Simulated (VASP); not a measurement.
# SiGe in VASP: further runs, part 2 of 2

VASP 6.6.1. Earlier steps stand in the parts before.

### 3 Single point, LDA

This run uses another cell than the first one.

File INCAR:

```
SYSTEM = SiGe
ALGO = Normal
DIPOL = 0.5 0.5 0.500
EDIFF = 1E-6
ENCUT = 410
GGA = CA
GGA_COMPAT = .False.
IDIPOL = 3
ISIF = 2
ISMEAR = 0
LASPH = .True.
LCHARG = .False.
LDIPOL = .True.
LREAL = .False.
LWAVE = .False.
NBANDS = 16
NELM = 120
NELMDL = -8
PREC = Accurate
SIGMA = 0.1
```

File KPOINTS:

```
k-points
0
Gamma
  12 12 1
  0 0 0
```

File POSCAR:

```
SiGe
1.0
    3.9800000000      0.0000000000      0.0000000000
   -1.9900000000      3.4467811071      0.0000000000
    0.0000000000      0.0000000000     28.0000000000
Si Ge
1 1
Direct
    0.3333333333      0.6666666667      0.5076607143
    0.6666666667      0.3333333333      0.4923392857
```

Potentials or basis: VASP PAW LDA potentials, release 64 (Si, Ge_d).

On the command line:

```console
$ cat potpaw_LDA.64/Si/POTCAR potpaw_LDA.64/Ge_d/POTCAR > POTCAR
$ mpirun -np 1 vasp_std > vasp.out
```

OUTCAR:

```text
SYSTEM = SiGe
   EDIFF = 1E-6
   ENCUT = 410
   GGA = CA
   ISIF = 2
   ISMEAR = 0
   LASPH = .True.
   LREAL = .False.
   NELM = 120
   NELMDL = -8
   PREC = Accurate

 ion  position               nearest neighbor table
   1  0.333  0.667  0.508-   2 2.34   2 2.34   2 2.34
   2  0.667  0.333  0.492-   1 2.34   1 2.34   1 2.34

  LATTYP: Found a hexagonal cell.
 ALAT       =     3.9800000000
 C/A-ratio  =     7.0351758794

  Lattice vectors:

 A1 = (   3.9800000000,   0.0000000000,   0.0000000000)
 A2 = (  -1.9900000000,   3.4467811071,   0.0000000000)
 A3 = (   0.0000000000,   0.0000000000,  28.0000000000)

Analysis of symmetry for initial positions (statically):
=====================================================================
 Subroutine PRICEL returns:
 Original cell was already a primitive cell.

 Routine SETGRP: Setting up the symmetry group for a
 hexagonal supercell.

 Subroutine GETGRP returns: Found  6 space group operations
 (whereof  6 operations were pure point group operations)
 out of a pool of 24 trial point group operations.

The static configuration has the point symmetry C_3v.

Analysis of symmetry for dynamics (positions and initial velocities):
=====================================================================
 Subroutine PRICEL returns:
 Original cell was already a primitive cell.

 Routine SETGRP: Setting up the symmetry group for a
 hexagonal supercell.

 Subroutine GETGRP returns: Found  6 space group operations
 (whereof  6 operations were pure point group operations)
 out of a pool of 24 trial point group operations.

The dynamic configuration has the point symmetry C_3v.

 Subroutine INISYM returns: Found  6 space group operations
 (whereof  6 operations are pure point group operations),
 and found     1 'primitive' translations

----------------------------------------------------------------------------------------

                                     Primitive cell

  volume of cell :     384.1093

  direct lattice vectors                    reciprocal lattice vectors
     3.980000000  0.000000000  0.000000000     0.251256281  0.145062882  0.000000000
    -1.990000000  3.446781107  0.000000000     0.000000000  0.290125763  0.000000000
     0.000000000  0.000000000 28.000000000     0.000000000  0.000000000  0.035714286

  length of vectors
     3.980000000  3.980000000 28.000000000     0.290125763  0.290125763  0.035714286

  position of ions in fractional coordinates (direct lattice)
     0.333333333  0.666666667  0.507660714
     0.666666667  0.333333333  0.492339286

  ion indices of the primitive-cell ions
   primitive index   ion index
                 1           1
                 2           2

----------------------------------------------------------------------------------------

 KPOINTS: k-points

Automatic generation of k-mesh.
 Grid dimensions read from file:
 generate k-points for:   12   12    1

 Generating k-lattice:

  Cartesian coordinates                     Fractional coordinates (reciprocal lattice)
     0.020938023  0.012088573  0.000000000     0.083333333  0.000000000  0.000000000
     0.000000000  0.024177147  0.000000000     0.000000000  0.083333333  0.000000000
     0.000000000  0.000000000  0.035714286     0.000000000  0.000000000  1.000000000

  Length of vectors
     0.024177147  0.024177147  0.035714286

  Shift w.r.t. Gamma in fractional coordinates (k-lattice)
     0.000000000  0.000000000  0.000000000

 Subroutine IBZKPT returns following result:
 ===========================================

 Found     19 irreducible k-points:

 Following reciprocal coordinates:
            Coordinates               Weight
  0.000000  0.000000  0.000000      1.000000
  0.083333 -0.000000  0.000000      6.000000
  0.166667  0.000000  0.000000      6.000000
  0.250000 -0.000000  0.000000      6.000000
  0.333333 -0.000000  0.000000      6.000000
  0.416667  0.000000  0.000000      6.000000
[... 11 lines left out ...]
  0.333333  0.250000  0.000000     12.000000
  0.333333  0.333333  0.000000      2.000000
   k-points           NKPTS =     19   k-points in BZ     NKDIM =     19   number of bands    NBANDS=     16
   number of dos      NEDOS =    301   number of ions     NIONS =      2
   total plane-waves  NPLWV = 150528
   dimension x,y,z NGX =    28 NGY =   28 NGZ =  192
   dimension x,y,z NGXF=    56 NGYF=   56 NGZF=  384
   ions per type =               1   1
   NGX,Y,Z   is equivalent  to a cutoff of  11.70, 11.70, 11.40 a.u.
   NGXF,Y,Z  is equivalent  to a cutoff of  23.39, 23.39, 22.80 a.u.
 SYSTEM =  SiGe
   PREC   = accura    normal or accurate (medium, high low for compatibility)
   ISTART =      0    job   : 0-new  1-cont  2-samecut
   ICHARG =      2    charge: 1-file 2-atom 10-const
   ISPIN  =      1    spin polarized calculation?
   LNONCOLLINEAR =      F non collinear calculations
   LSORBIT =      F    spin-orbit coupling
   LASPH  =      T    aspherical Exc in radial PAW
   ENCUT  =  410.0 eV  30.13 Ry    5.49 a.u.   6.57  6.57 46.23*2*pi/ulx,y,z
   NELM   =    120;   NELMIN=  2; NELMDL= -8     # of ELM steps
   EDIFF  = 0.1E-05   stopping-criterion for ELM
   LREAL  =      F    real-space projection
   EDIFFG = 0.1E-04   stopping-criterion for IOM
   NSW    =      0    number of steps for IOM
   IBRION =     -1    ionic relax: 0-MD 1-quasi-New 2-CG
   NFREE  =      0    steps in history (QN), initial steepest desc. (CG)
   ISIF   =      2    stress and relaxation
   ISYM   =      2    0-nonsym 1-usesym 2-fastsym
   POTIM  = 0.5000    time-step for ionic-motion
   TEBEG  =    0.0;   TEEND  =   0.0 temperature during run
   PSTRESS=    0.0 pullay stress
   NELECT =      18.0000    total number of electrons
   NUPDOWN=      -1.0000    fix difference up-down
   EMIN   =  10.00;   EMAX   =-10.00  energy-range for DOS
   EFERMI =   0.00;   METHOD = LEGACY
   ISMEAR =     0;   SIGMA  =   0.10  broadening in eV -4-tet -1-fermi 0-gaus
   EFERMI_NEDOS =   21; number of points for ismear=-14 and -15
   IALGO  =     38    algorithm
   IMIX   =      4    mixing-type and parameters
     AMIX     =   0.40;   BMIX     =  1.00
     AMIX_MAG =   1.60;   BMIX_MAG =  1.00
  volume/ion in A,a.u.               =     192.05      1296.05
  Fermi-wavevector in a.u.,A,eV,Ry     =   0.590220  1.115354  4.739724  0.348360
  Thomas-Fermi vector in A             =   1.638177
   LORBIT       =      0    0 simple, 1 ext, 2 COOP (PROOUT), +10 PAW based schemes
   GGA     = CA    functional components
   LHFCALC =     F    Hartree Fock is set to
   AEXX    =    0.0000 exact exchange contribution
   IVDW    =     0    specifies the selected vdW correction
   LEPSILON=     F    determine dielectric tensor
   LRPA    =     F    only Hartree local field effects (RPA)
 non-spin polarized calculation
 Gauss-broadening in eV      SIGMA  =   0.10
  energy-cutoff  :      410.00
  volume of cell :      384.11
 maximum number of plane-waves:      7331
 NGX is ok and might be reduce to    28
   NGX = 13   NGY = 13   NGZ = 93

 dipolmoment           0.000000      0.000000     -0.000777 electrons x Angstroem

 number of electron      17.9999985 magnetization

 dipolmoment           0.000000      0.000000      0.002995 electrons x Angstroem

 Free energy of the ion-electron system (eV)
  ---------------------------------------------------
  ext. energy  EPLUGINS =         0.00000000
  ---------------------------------------------------
  free energy    TOTEN  =        -9.70384323 eV

  energy without entropy =       -9.70230359  energy(sigma->0) =       -9.70307341

 E-fermi :  -3.6202     XC(G=0):  -1.6399

 val. band max:       -3.6335351433   @ k =   0.3333   0.3333   0.0000
 cond. band min:      -3.6068994831   @ k =   0.3333   0.3333   0.0000
 fundamental gap:      0.0266356602
 Fermi energy:        -3.6202173132

 k-point     1 :       0.0000    0.0000    0.0000
  band No.  band energies     occupation
      1     -28.3944      2.00000
      2     -28.3691      2.00000
      3     -28.3691      2.00000
      4     -28.3502      2.00000
      5     -28.3502      2.00000
      6     -15.0810      2.00000
[... 338 lines left out ...]
      3     -28.3681      2.00000
      4     -28.3487      2.00000
      5     -28.3464      2.00000
      6     -12.4358      2.00000
[... 8 lines left out ...]
     15       3.4068      0.00000
     16       3.4543      0.00000

------------------------ aborting loop because EDIFF is reached ----------------------------------------

 vacuum level on the upper side and lower side of the slab       (xc-potential included)         0.013        -0.026

  FORCE on cell =-STRESS in cart. coord.  units (eV):
  Direction    XX          YY          ZZ          XY          YZ          ZX
  --------------------------------------------------------------------------------------
  -------------------------------------------------------------------------------------
  Total       -1.7527663     -1.7527663     -0.0063007      0.0000000      0.0000000      0.0000000
  in kB       -7.3110508     -7.3110508     -0.0262812      0.0000000      0.0000000      0.0000000
  external PRESSURE =      -4.8827942 kB  Pullay stress =       0.0000000 kB

 VOLUME and BASIS-vectors are now :
 -----------------------------------------------------------------------------
  energy-cutoff  :      410.00
  volume of cell :      384.11
      direct lattice vectors                 reciprocal lattice vectors
     3.980000000  0.000000000  0.000000000     0.251256281  0.145062882  0.000000000
    -1.990000000  3.446781107  0.000000000     0.000000000  0.290125763  0.000000000
     0.000000000  0.000000000 28.000000000     0.000000000  0.000000000  0.035714286

 POSITION                                       TOTAL-FORCE (eV/Angst)
 -----------------------------------------------------------------------------------
     -0.00000      2.29785     14.21450         0.000000      0.000000      0.114463
      1.99000      1.14893     13.78550        -0.000000     -0.000000     -0.114463
 -----------------------------------------------------------------------------------
    total drift:                               -0.000001     -0.000000      0.000219

  FREE ENERGIE OF THE ION-ELECTRON SYSTEM (eV)
  ---------------------------------------------------
  free  energy   TOTEN  =        -9.7038432343 eV

  energy  without entropy=       -9.7023035924  energy(sigma->0) =       -9.70307341

 vacuum level on the upper side and lower side of the slab         1.141         1.102
```

It took 3.9 min on 1 thread of Intel Xeon 8481C, shared host; peak memory 0.33 GiB.

What came out:

* Free energy: -9.7038 eV
* Largest force: 0.114 eV/Å
* Band gap on the k mesh: 0.03 eV

Forces in eV/Å, atoms in the order of the input:
```
Si   0.000  0.000  0.114
Ge   0.000  0.000 -0.114
```

Caveat: semilocal functionals underestimate gaps, and a narrow one can read as zero.

### 4 Single point, LDA

This run uses another cell than the first one.

File INCAR:

```
SYSTEM = SiGe
PREC = Accurate
ENCUT = 410
EDIFF = 1E-6
ISMEAR = 0
SIGMA = 0.1
LREAL = .FALSE.
LASPH = .TRUE.
NELM = 120
ALGO = Normal
ISIF = 2
LWAVE = .FALSE.
LCHARG = .TRUE.
LDIPOL = .TRUE.
IDIPOL = 3
DIPOL = 0.5 0.5 0.500
LELF = .TRUE.
LVHAR = .TRUE.
LVACPOTAV = .TRUE.
NBANDS = 16
GGA_COMPAT = .FALSE.
NELMDL = -8
```

File KPOINTS:

```
Automatic mesh
0
G
  12 12 1
  0 0 0
```

File POSCAR:

```
SiGe
1.0
    3.7310000000      0.0000000000      0.0000000000
   -1.8655000000      3.2311407815      0.0000000000
    0.0000000000      0.0000000000     28.0000000000
Si Ge
1 1
Direct
    0.3333333333      0.6666666667      0.5153035714
    0.6666666667      0.3333333333      0.4846964286
```

Potentials or basis: VASP PAW LDA potentials, release 64 (Si, Ge_d).

On the command line:

```console
$ cat potpaw_LDA.64/Si/POTCAR potpaw_LDA.64/Ge_d/POTCAR > POTCAR
$ mpirun -np 1 vasp_std > vasp.out
```

OUTCAR:

```text
SYSTEM = SiGe
   PREC = Accurate
   ENCUT = 410
   EDIFF = 1E-6
   ISMEAR = 0
   LREAL = .FALSE.
   LASPH = .TRUE.
   NELM = 120
   ISIF = 2
   NELMDL = -8

 ion  position               nearest neighbor table
   1  0.333  0.667  0.515-   2 2.32   2 2.32   2 2.32
   2  0.667  0.333  0.485-   1 2.32   1 2.32   1 2.32

  LATTYP: Found a hexagonal cell.
 ALAT       =     3.7310000000
 C/A-ratio  =     7.5046904315

  Lattice vectors:

 A1 = (   3.7310000000,   0.0000000000,   0.0000000000)
 A2 = (  -1.8655000000,   3.2311407815,   0.0000000000)
 A3 = (   0.0000000000,   0.0000000000,  28.0000000000)

Analysis of symmetry for initial positions (statically):
=====================================================================
 Subroutine PRICEL returns:
 Original cell was already a primitive cell.

 Routine SETGRP: Setting up the symmetry group for a
 hexagonal supercell.

 Subroutine GETGRP returns: Found  6 space group operations
 (whereof  6 operations were pure point group operations)
 out of a pool of 24 trial point group operations.

The static configuration has the point symmetry C_3v.

Analysis of symmetry for dynamics (positions and initial velocities):
=====================================================================
 Subroutine PRICEL returns:
 Original cell was already a primitive cell.

 Routine SETGRP: Setting up the symmetry group for a
 hexagonal supercell.

 Subroutine GETGRP returns: Found  6 space group operations
 (whereof  6 operations were pure point group operations)
 out of a pool of 24 trial point group operations.

The dynamic configuration has the point symmetry C_3v.

 Subroutine INISYM returns: Found  6 space group operations
 (whereof  6 operations are pure point group operations),
 and found     1 'primitive' translations

[... 110 lines left out ...]
  Fermi-wavevector in a.u.,A,eV,Ry     =   0.616197  1.164443  5.166108  0.379698
  Thomas-Fermi vector in A             =   1.673838
   LORBIT       =      0    0 simple, 1 ext, 2 COOP (PROOUT), +10 PAW based schemes
   GGA     = CA    functional components
   LHFCALC =     F    Hartree Fock is set to
   AEXX    =    0.0000 exact exchange contribution
   IVDW    =     0    specifies the selected vdW correction
   LEPSILON=     F    determine dielectric tensor
   LRPA    =     F    only Hartree local field effects (RPA)
 non-spin polarized calculation
 Gauss-broadening in eV      SIGMA  =   0.10
  energy-cutoff  :      410.00
  volume of cell :      337.55
 maximum number of plane-waves:      6398
 NGX is ok and might be reduce to    28
   NGX = 13   NGY = 13   NGZ = 93

 number of electron      17.9999989 magnetization

 dipolmoment           0.000000      0.000000     -0.000295 electrons x Angstroem

 Free energy of the ion-electron system (eV)
  ---------------------------------------------------
  ext. energy  EPLUGINS =         0.00000000
  ---------------------------------------------------
  free energy    TOTEN  =        -9.56271269 eV

  energy without entropy =       -9.56136100  energy(sigma->0) =       -9.56203684

 E-fermi :  -3.2074     XC(G=0):  -1.7442

 val. band max:       -3.3200966457   @ k =   0.0833   0.0000   0.0000
 cond. band min:      -3.1202633686   @ k =   0.0000   0.0000   0.0000
 fundamental gap:      0.1998332771
 Fermi energy:        -3.2074387876

 k-point     1 :       0.0000    0.0000    0.0000
  band No.  band energies     occupation
      1     -27.5178      2.00000
      2     -27.4908      2.00000
      3     -27.4908      2.00000
      4     -27.4193      2.00000
      5     -27.4193      2.00000
      6     -14.7228      2.00000
[... 338 lines left out ...]
      3     -27.4936      2.00000
      4     -27.4145      2.00000
      5     -27.4100      2.00000
      6     -11.5495      2.00000
[... 8 lines left out ...]
     15       4.4094      0.00000
     16       5.1661      0.00000

------------------------ aborting loop because EDIFF is reached ----------------------------------------

 vacuum level on the upper side and lower side of the slab       (xc-potential included)        -0.115        -0.114

  FORCE on cell =-STRESS in cart. coord.  units (eV):
  Direction    XX          YY          ZZ          XY          YZ          ZX
  --------------------------------------------------------------------------------------
  -------------------------------------------------------------------------------------
  Total        1.3882188      1.3882188     -0.8311609      0.0000000      0.0000000     -0.0000000
  in kB        6.5891491      6.5891491     -3.9450865      0.0000000      0.0000000     -0.0000000
  external PRESSURE =       3.0777372 kB  Pullay stress =       0.0000000 kB

 VOLUME and BASIS-vectors are now :
 -----------------------------------------------------------------------------
  energy-cutoff  :      410.00
  volume of cell :      337.55
      direct lattice vectors                 reciprocal lattice vectors
     3.731000000  0.000000000  0.000000000     0.268024658  0.154744109  0.000000000
    -1.865500000  3.231140782  0.000000000     0.000000000  0.309488217  0.000000000
     0.000000000  0.000000000 28.000000000     0.000000000  0.000000000  0.035714286

 POSITION                                       TOTAL-FORCE (eV/Angst)
 -----------------------------------------------------------------------------------
     -0.00000      2.15409     14.42850         0.000000     -0.000000     -0.903653
      1.86550      1.07705     13.57150        -0.000000      0.000000      0.903653
 -----------------------------------------------------------------------------------
    total drift:                               -0.000001      0.000001      0.000389

  FREE ENERGIE OF THE ION-ELECTRON SYSTEM (eV)
  ---------------------------------------------------
  free  energy   TOTEN  =        -9.5627126907 eV

  energy  without entropy=       -9.5613609975  energy(sigma->0) =       -9.56203684

 vacuum level on the upper side and lower side of the slab         1.191         1.195
```

It took 2 min on 1 thread of Intel Xeon 8481C, shared host; peak memory 0.33 GiB.

What came out:

- Free energy: -9.5627 eV
- Largest force: 0.904 eV/Å
- Band gap on the k mesh: zero (bands 9 and 10 overlap by 0.38 eV)
- Work function of the upper face: 4.40 eV
- Work function of the lower face: 4.40 eV

Forces on the atoms (eV/Å):
```
Si   0.000  0.000 -0.904
Ge   0.000  0.000  0.904
```

### 5 Summary

| cell | gap on the mesh (eV) | largest force (eV/Å) |
| --- | --- | --- |
| a = 4.030, b = 4.030, c = 28.000 Å, angles 90.0, 90.0, 120.0°, 2 atoms, atomic positions A | 0.03 | 1.41 |
| a = 3.980, b = 3.980, c = 28.000 Å, angles 90.0, 90.0, 120.0°, 2 atoms, atomic positions B | 0.03 | 0.11 |
| a = 3.731, b = 3.731, c = 28.000 Å, angles 90.0, 90.0, 120.0°, 2 atoms, atomic positions A | none | 0.90 |

Alike in all rows: task single point; level LDA; potentials or basis VASP PAW LDA potentials, release 64 (Si, Ge_d); no spin polarisation; k mesh 12 × 12 × 1; cutoff (eV) 410; smearing gaussian 0.1 eV.

Caveats: semilocal functionals underestimate gaps, and a narrow one can read as zero (at least some runs); the smearing spreads over this small gap (at least some runs).

Total energies depend on the potentials used, so only differences within one code and one set of settings carry meaning.

The gap in the log of VASP goes by the Fermi energy; the results here count the filled bands.